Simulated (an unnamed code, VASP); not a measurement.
**One calculation of Li2S, two programs**

File INCAR:

```
SYSTEM = Li2S
PREC = Accurate
ENCUT = 750
EDIFF = 1E-6
ISMEAR = 0
SIGMA = 0.01
LREAL = .False.
LASPH = .True.
NELM = 120
ALGO = Normal
ISIF = 2
LWAVE = .False.
LCHARG = .True.
GGA = CA
LELF = .True.
LVHAR = .True.
NBANDS = 13
GGA_COMPAT = .False.
```

File KPOINTS:

```
Automatic mesh
0
Gamma
  4 4 4
  0 0 0
```

POSCAR

```
Li2S
1.0
    0.0000000000      2.8452942165      2.8452942165
    2.8452942165      0.0000000000      2.8452942165
    2.8452942165      2.8452942165      0.0000000000
S Li
1 2
Direct
    0.0000000000      0.0000000000      0.0000000000
    0.2500000000      0.2500000000      0.2500000000
    0.7500000000      0.7500000000      0.7500000000
```

Input for the unnamed code:

```yaml
crystal:
  lattice:
    - [0.0, 2.8452942165, 2.8452942165]
    - [2.8452942165, 0.0, 2.8452942165]
    - [2.8452942165, 2.8452942165, 0.0]
  atoms:
    - { symbol: S, position: [0.0, 0.0, 0.0] }
    - { symbol: Li, position: [0.25, 0.25, 0.25] }
    - { symbol: Li, position: [0.75, 0.75, 0.75] }
kpoints:
  mp_grid: { grid: [4, 4, 4] }
hamiltonian:
  xc: lda
scf:
  occupations: { method: fixed }
output:
  optics:
    e_range: [0, 15]
    de: 0.2
    sigma: 0.4
    scissors: 1.5
    scheme: gaussian
    bands: { spectra_wanted_up_to: 15 }
```

Alike in both runs: task single point; functional LDA; k mesh 4 × 4 × 4; no spin polarisation.

```csv
,VASP,unnamed code
version,VASP 6.6.1,unnamed code
potentials or method,"VASP PAW LDA potentials, release 64 (S, Li_sv)","plane waves, PAW"
plane-wave cutoff (eV),750,420
occupations,"gaussian, width 0.01 eV",fixed
valence electrons in the cell,12,12
```

```tsv
	VASP	unnamed code	unnamed code less VASP
gap on the k mesh at the Fermi level (eV)	3.16	3.16	-0.001
```

LDA's correlation is that of Perdew and Zunger in VASP and of Perdew and Wang (1992) in the unnamed code.

The k mesh is coarse, so the values compare programs but aren't converged.

How long it took:

|  | unnamed code | VASP |
| --- | --- | --- |
| wall time | 1.4 s | not given |
| run on | 4 threads | 1 core |
| processor | Arm Neoverse V1 | Intel Xeon 8259CL |
| launch command | `dft run input.yaml --threads 4 --pin off --max-ram 3686MiB --backend cpu --events-out ev --progress --plain --runs-dir out` | `mpirun -np 1 vasp_std > vasp.out` |

Each time is that of a single run on a host shared with other jobs, which can slow it. A run may also have computed things that aren't shown. The unnamed code was a development build. These times show the scale of the cost.
